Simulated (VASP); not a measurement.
# WS2 in VASP: further runs

WS2 is run at these levels: PBEsol; tasks: single point, relaxation of the atoms.

Program: VASP 6.6.1. These are calculated values, not measurements. Logs are shortened: lines on timing, memory, paths and dates and some standing lists are left out, and cuts for length are marked.

## (1) The cell of the first run

The cell holds a sheet with vacuum, 3 atoms: a = 3.153 Å, b = 3.153 Å, c = 30.084 Å, α = 90.00°, β = 90.00°, γ = 120.00°.

## (2) Single point, PBEsol

File INCAR:

```
PREC = Accurate
ENCUT = 520
EDIFF = 1E-6
ISMEAR = 0
SIGMA = 0.02
LREAL = False
LASPH = True
NELM = 60
ALGO = Normal
ISIF = 2
LWAVE = False
LCHARG = True
LDIPOL = True
IDIPOL = 3
DIPOL = 0.5 0.5 0.351
GGA = PS
LELF = True
LVHAR = True
LVACPOTAV = True
NBANDS = 20
```

File KPOINTS:

```
Automatic mesh
0
Gamma
  12 12 1
```

File POSCAR:

```
WS2
1.0
    3.1530000000      0.0000000000      0.0000000000
   -1.5765000000      2.7305780981      0.0000000000
    0.0000000000      0.0000000000     30.0839999998
S W
2 1
Direct
    0.6666666667      0.3333333333      0.2993897617
    0.6666666667      0.3333333333      0.4033758280
    0.3333333333      0.6666666667      0.3513827948
```

Potentials or basis: VASP PAW PBE potentials, release 64 (S, W_sv).

On the command line:

```console
$ cat potpaw_PBE.64/S/POTCAR potpaw_PBE.64/W_sv/POTCAR > POTCAR
$ mpirun -np 1 vasp_std > vasp.out
```

OUTCAR:

```text
PREC = Accurate
   ENCUT = 520
   EDIFF = 1E-6
   ISMEAR = 0
   LREAL = False
   LASPH = True
   NELM = 60
   ISIF = 2
   GGA = PS

 ion  position               nearest neighbor table
   1  0.667  0.333  0.299-   3 2.40   3 2.40   3 2.40
   2  0.667  0.333  0.403-   3 2.40   3 2.40   3 2.40
   3  0.333  0.667  0.351-   1 2.40   1 2.40   1 2.40   2 2.40   2 2.40   2 2.40

  LATTYP: Found a hexagonal cell.
 ALAT       =     3.1530000000
 C/A-ratio  =     9.5413891531

  Lattice vectors:

 A1 = (   3.1530000000,   0.0000000000,   0.0000000000)
 A2 = (  -1.5765000000,   2.7305780981,   0.0000000000)
 A3 = (   0.0000000000,   0.0000000000,  30.0839999998)

Analysis of symmetry for initial positions (statically):
=====================================================================
 Subroutine PRICEL returns:
 Original cell was already a primitive cell.

 Routine SETGRP: Setting up the symmetry group for a
 hexagonal supercell.

 Subroutine GETGRP returns: Found 12 space group operations
 (whereof  6 operations were pure point group operations)
 out of a pool of 24 trial point group operations.

The static configuration has the point symmetry C_3v.
 The point group associated with its full space group is D_3h.

Analysis of symmetry for dynamics (positions and initial velocities):
=====================================================================
 Subroutine PRICEL returns:
 Original cell was already a primitive cell.

 Routine SETGRP: Setting up the symmetry group for a
 hexagonal supercell.

 Subroutine GETGRP returns: Found 12 space group operations
 (whereof  6 operations were pure point group operations)
 out of a pool of 24 trial point group operations.

The dynamic configuration has the point symmetry C_3v.
 The point group associated with its full space group is D_3h.

 Subroutine INISYM returns: Found 12 space group operations
 (whereof  6 operations are pure point group operations),
 and found     1 'primitive' translations

----------------------------------------------------------------------------------------

                                     Primitive cell

  volume of cell :     259.0086

  direct lattice vectors                    reciprocal lattice vectors
     3.153000000  0.000000000  0.000000000     0.317158262  0.183111408  0.000000000
    -1.576500000  2.730578098  0.000000000     0.000000000  0.366222816  0.000000000
     0.000000000  0.000000000 30.084000000     0.000000000  0.000000000  0.033240261

  length of vectors
     3.153000000  3.153000000 30.084000000     0.366222816  0.366222816  0.033240261

  position of ions in fractional coordinates (direct lattice)
     0.666666667  0.333333333  0.299389762
     0.666666667  0.333333333  0.403375828
     0.333333333  0.666666667  0.351382795

  ion indices of the primitive-cell ions
   primitive index   ion index
                 1           1
                 2           2
                 3           3

----------------------------------------------------------------------------------------

 KPOINTS: Automatic mesh

Automatic generation of k-mesh.
 Grid dimensions read from file:
 generate k-points for:   12   12    1

 Generating k-lattice:

  Cartesian coordinates                     Fractional coordinates (reciprocal lattice)
     0.026429855  0.015259284  0.000000000     0.083333333  0.000000000  0.000000000
     0.000000000  0.030518568  0.000000000     0.000000000  0.083333333  0.000000000
     0.000000000  0.000000000  0.033240261     0.000000000  0.000000000  1.000000000

  Length of vectors
     0.030518568  0.030518568  0.033240261

  Shift w.r.t. Gamma in fractional coordinates (k-lattice)
     0.000000000  0.000000000  0.000000000

 Subroutine IBZKPT returns following result:
 ===========================================

 Found     19 irreducible k-points:

 Following reciprocal coordinates:
            Coordinates               Weight
  0.000000  0.000000  0.000000      1.000000
  0.083333  0.000000  0.000000      6.000000
  0.166667  0.000000  0.000000      6.000000
  0.250000  0.000000  0.000000      6.000000
  0.333333  0.000000  0.000000      6.000000
  0.416667  0.000000  0.000000      6.000000
[... 11 lines left out ...]
  0.333333  0.250000  0.000000     12.000000
  0.333333  0.333333  0.000000      2.000000
   k-points           NKPTS =     19   k-points in BZ     NKDIM =     19   number of bands    NBANDS=     20
   number of dos      NEDOS =    301   number of ions     NIONS =      3
   total plane-waves  NPLWV = 129024
   dimension x,y,z NGX =    24 NGY =   24 NGZ =  224
   dimension x,y,z NGXF=    48 NGYF=   48 NGZF=  448
   ions per type =               2   1
   NGX,Y,Z   is equivalent  to a cutoff of  12.65, 12.65, 12.38 a.u.
   NGXF,Y,Z  is equivalent  to a cutoff of  25.31, 25.31, 24.76 a.u.
 SYSTEM =  unknown system
   PREC   = accura    normal or accurate (medium, high low for compatibility)
   ISTART =      0    job   : 0-new  1-cont  2-samecut
   ICHARG =      2    charge: 1-file 2-atom 10-const
   ISPIN  =      1    spin polarized calculation?
   LNONCOLLINEAR =      F non collinear calculations
   LSORBIT =      F    spin-orbit coupling
   LASPH  =      T    aspherical Exc in radial PAW
   ENCUT  =  520.0 eV  38.22 Ry    6.18 a.u.   5.86  5.86 55.94*2*pi/ulx,y,z
   NELM   =     60;   NELMIN=  2; NELMDL= -5     # of ELM steps
   EDIFF  = 0.1E-05   stopping-criterion for ELM
   LREAL  =      F    real-space projection
   EDIFFG = 0.1E-04   stopping-criterion for IOM
   NSW    =      0    number of steps for IOM
   IBRION =     -1    ionic relax: 0-MD 1-quasi-New 2-CG
   NFREE  =      0    steps in history (QN), initial steepest desc. (CG)
   ISIF   =      2    stress and relaxation
   ISYM   =      2    0-nonsym 1-usesym 2-fastsym
   POTIM  = 0.5000    time-step for ionic-motion
   TEBEG  =    0.0;   TEEND  =   0.0 temperature during run
   PSTRESS=    0.0 pullay stress
   NELECT =      26.0000    total number of electrons
   NUPDOWN=      -1.0000    fix difference up-down
   EMIN   =  10.00;   EMAX   =-10.00  energy-range for DOS
   EFERMI =   0.00;   METHOD = LEGACY
   ISMEAR =     0;   SIGMA  =   0.02  broadening in eV -4-tet -1-fermi 0-gaus
   EFERMI_NEDOS =   21; number of points for ismear=-14 and -15
   IALGO  =     38    algorithm
   IMIX   =      4    mixing-type and parameters
     AMIX     =   0.40;   BMIX     =  1.00
     AMIX_MAG =   1.60;   BMIX_MAG =  1.00
  volume/ion in A,a.u.               =      86.34       582.63
  Fermi-wavevector in a.u.,A,eV,Ry     =   0.760842  1.437783  7.876151  0.578881
  Thomas-Fermi vector in A             =   1.859950
   LORBIT       =      0    0 simple, 1 ext, 2 COOP (PROOUT), +10 PAW based schemes
   GGA     = PS    functional components
   LHFCALC =     F    Hartree Fock is set to
   AEXX    =    0.0000 exact exchange contribution
   IVDW    =     0    specifies the selected vdW correction
   LEPSILON=     F    determine dielectric tensor
   LRPA    =     F    only Hartree local field effects (RPA)
 non-spin polarized calculation
 Gauss-broadening in eV      SIGMA  =   0.02
  energy-cutoff  :      520.00
  volume of cell :      259.01
 maximum number of plane-waves:      7010
 NGX is ok and might be reduce to    24
   NGX = 11   NGY = 11   NGZ =111

 dipolmoment           0.000000      0.000000     -0.000000 electrons x Angstroem

 number of electron      25.9999996 magnetization

 dipolmoment           0.000000      0.000000      0.000003 electrons x Angstroem

 Free energy of the ion-electron system (eV)
  ---------------------------------------------------
  ext. energy  EPLUGINS =         0.00000000
  ---------------------------------------------------
  free energy    TOTEN  =       -25.24774131 eV

  energy without entropy =      -25.24774131  energy(sigma->0) =      -25.24774131

 E-fermi :  -2.9803     XC(G=0):  -2.6135

 val. band max:       -3.1572118054   @ k =   0.3333   0.3333   0.0000
 cond. band min:      -1.2501761276   @ k =   0.3333   0.3333   0.0000
 fundamental gap:      1.9070356778
 Fermi energy:        -2.9802878662

 k-point     1 :       0.0000    0.0000    0.0000
  band No.  band energies     occupation
      1     -77.0693      2.00000
      2     -41.3419      2.00000
      3     -41.1560      2.00000
      4     -41.1560      2.00000
      5     -18.0254      2.00000
      6     -16.3285      2.00000
[... 12 lines left out ...]
     19       2.2643      0.00000
     20       2.4873      0.00000

 k-point     2 :       0.0833    0.0000    0.0000
  band No.  band energies     occupation
      1     -77.0680      2.00000
      2     -41.3373      2.00000
      3     -41.1816      2.00000
      4     -41.1619      2.00000
      5     -17.9052      2.00000
      6     -16.2847      2.00000
[... 12 lines left out ...]
     19       2.4047      0.00000
     20       2.7250      0.00000

 k-point     3 :       0.1667    0.0000    0.0000
  band No.  band energies     occupation
      1     -77.0644      2.00000
      2     -41.3247      2.00000
      3     -41.2508      2.00000
      4     -41.1780      2.00000
      5     -17.5628      2.00000
      6     -16.1599      2.00000
[... 12 lines left out ...]
     19       2.8136      0.00000
     20       3.1760      0.00000

 k-point     4 :       0.2500    0.0000    0.0000
  band No.  band energies     occupation
      1     -77.0596      2.00000
      2     -41.3441      2.00000
      3     -41.3074      2.00000
      4     -41.1999      2.00000
      5     -17.0529      2.00000
      6     -15.9763      2.00000
[... 314 lines left out ...]
 k-point    18 :       0.3333    0.2500    0.0000
  band No.  band energies     occupation
      1     -77.0482      2.00000
      2     -41.4626      2.00000
      3     -41.3513      2.00000
      4     -41.2663      2.00000
      5     -15.5382      2.00000
      6     -15.4116      2.00000
[... 12 lines left out ...]
     19       4.6633      0.00000
     20       6.0264      0.00000

 k-point    19 :       0.3333    0.3333    0.0000
  band No.  band energies     occupation
      1     -77.0475      2.00000
      2     -41.4333      2.00000
      3     -41.3962      2.00000
      4     -41.2639      2.00000
      5     -15.4383      2.00000
      6     -15.3662      2.00000
[... 12 lines left out ...]
     19       4.0163      0.00000
     20       6.2158      0.00000

------------------------ aborting loop because EDIFF is reached ----------------------------------------

  FORCE on cell =-STRESS in cart. coord.  units (eV):
  Direction    XX          YY          ZZ          XY          YZ          ZX
  --------------------------------------------------------------------------------------
  -------------------------------------------------------------------------------------
  Total       -0.1898871     -0.1898871      0.0425341      0.0000000      0.0000000     -0.0000000
  in kB       -1.1746054     -1.1746054      0.2631078      0.0000000      0.0000000     -0.0000000
  external PRESSURE =      -0.6953677 kB  Pullay stress =       0.0000000 kB

 VOLUME and BASIS-vectors are now :
 -----------------------------------------------------------------------------
  energy-cutoff  :      520.00
  volume of cell :      259.01
      direct lattice vectors                 reciprocal lattice vectors
     3.153000000  0.000000000  0.000000000     0.317158262  0.183111408  0.000000000
    -1.576500000  2.730578098  0.000000000     0.000000000  0.366222816  0.000000000
     0.000000000  0.000000000 30.084000000     0.000000000  0.000000000  0.033240261

 POSITION                                       TOTAL-FORCE (eV/Angst)
 -----------------------------------------------------------------------------------
      1.57650      0.91019      9.00684        -0.000000     -0.000000     -0.022334
      1.57650      0.91019     12.13516        -0.000000     -0.000000      0.022334
     -0.00000      1.82039     10.57100         0.000000      0.000000      0.000000
 -----------------------------------------------------------------------------------
    total drift:                               -0.000000     -0.000000      0.000037

  FREE ENERGIE OF THE ION-ELECTRON SYSTEM (eV)
  ---------------------------------------------------
  free  energy   TOTEN  =       -25.2477413096 eV

  energy  without entropy=      -25.2477413096  energy(sigma->0) =      -25.24774131

 vacuum level on the upper side and lower side of the slab         2.560         2.560
```

It took 4.7 min on 1 thread of AMD EPYC 7R13, shared host; peak memory 0.35 GiB.

Results:

```yaml
Free_energy: -25.2477 eV
Largest_force: 0.022 eV/Å
Band_gap_on_the_k_mesh: 1.91 eV, direct
```

Forces in eV/Å, atoms in the order of the input:
```
S    0.000  0.000 -0.022
S    0.000  0.000  0.022
W    0.000  0.000  0.000
```

Levels at points of the mesh, in eV from the valence-band top:
```csv
k point,band 10,band 11,band 12,band 13,band 14,band 15,band 16,band 17
"(0.00, 0.00, 0.00)",-2.16,-1.59,-1.59,-0.10,2.97,2.97,3.16,3.16
"(0.50, 0.00, 0.00)",-3.44,-2.17,-1.21,-0.96,2.98,3.41,4.09,4.86
```

Caveat: the PAW data sets were made with another functional, which shifts forces and pressure a little; spin-orbit coupling is left out, which moves the levels of the heavy elements.

(Continued in part 2 of 2.)
